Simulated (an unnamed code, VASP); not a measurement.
**GaN in VASP and in the unnamed code**

INCAR

```
ALGO = Normal ; EDIFF = 1E-6
ENCUT = 520 ; GGA = PE
ISIF = 2 ; ISMEAR = 0
LASPH = T ; LCHARG = T
LELF = T ; LREAL = F
LVHAR = T ; LWAVE = F
NBANDS = 46 ; NELM = 80
PREC = Accurate ; SIGMA = 0.05
```

The input KPOINTS:

```
k-points
0
Gamma
  8 8 3
```

The input POSCAR:

```
GaN
1.0
   -2.2742384928     -2.2742384928      0.0000000000
    2.2742384928     -2.2742384928      0.0000000000
    0.0000000000      0.0000000000      9.8469539710
Ga N
4 4
Direct
    0.5000000000      0.5000000000      0.1732189340
    0.0000000000      0.0000000000      0.4041775126
    0.5000000000      0.5000000000      0.6351360912
    0.0000000000      0.0000000000      0.8660946698
    0.5000000000      0.0000000000      0.2886982233
    0.0000000000      0.5000000000      0.5196568019
    0.5000000000      0.0000000000      0.7506153805
    0.0000000000      0.5000000000      0.0577396447
```

Input for the unnamed code:

```yaml
crystal:
  lattice:
    - [-2.2742384928, -2.2742384928, 0.0]
    - [2.2742384928, -2.2742384928, 0.0]
    - [0.0, 0.0, 9.846953971]
  atoms:
    - { symbol: Ga, position: [0.5, 0.5, 0.173218934] }
    - { symbol: Ga, position: [0.0, 0.0, 0.4041775126] }
    - { symbol: Ga, position: [0.5, 0.5, 0.6351360912] }
    - { symbol: Ga, position: [0.0, 0.0, 0.8660946698] }
    - { symbol: "N", position: [0.5, 0.0, 0.2886982233] }
    - { symbol: "N", position: [0.0, 0.5, 0.5196568019] }
    - { symbol: "N", position: [0.5, 0.0, 0.7506153805] }
    - { symbol: "N", position: [0.0, 0.5, 0.0577396447] }
basis:
  ecutwfc: 420
kpoints:
  mp_grid: { grid: [8, 8, 3] }
hamiltonian:
  xc: pbe
scf:
  occupations: { method: gaussian, width: 0.05 }
output:
  forces: true
  stress: true
  eigenvalues: true
```

Alike in both runs: task single point; functional PBE; k mesh 8 × 8 × 3; occupations gaussian, width 0.05 eV; no spin polarisation.

|  | VASP | unnamed code |
| --- | --- | --- |
| version | VASP 6.6.1 | unnamed code |
| potentials or method | VASP PAW PBE potentials, release 64 (Ga_d, N), cutoff 520 eV | scalar-relativistic, plane waves, PAW |
| valence electrons in the cell | 72 | 72 |

```csv
,VASP,unnamed code,unnamed code less VASP
gap on the k mesh at the Fermi level (eV),none,none,-
pressure (GPa),-5.0,-5.2,-0.13
"traceless stress, the component that is largest in VASP (GPa)",-8.68,-8.70,-0.018
rms of the force components (eV/Å),1.065,1.063,-0.0023
```

Atom by atom the forces differ by 0.004 eV/Å (rms over components). A gap of «none» marks a metal or a gap that the smearing closes.

How long it took:

|  | VASP | unnamed code |
| --- | --- | --- |
| wall time | not given | 9.7 s |
| run on | 1 core | 2 threads |
| processor | Intel Xeon 6975P-C (Granite Rapids) | Arm Neoverse V2 |
| launch command | `mpirun -np 1 vasp_std > vasp.out` | `dft run input.yaml --threads 2 --pin off --max-ram 5120MiB --backend cpu --events-out ev --progress --plain --runs-dir out` |

Each time is that of a single run on a shared host, so it is rough. A run may also have computed things that aren't shown. The unnamed code was a development build.
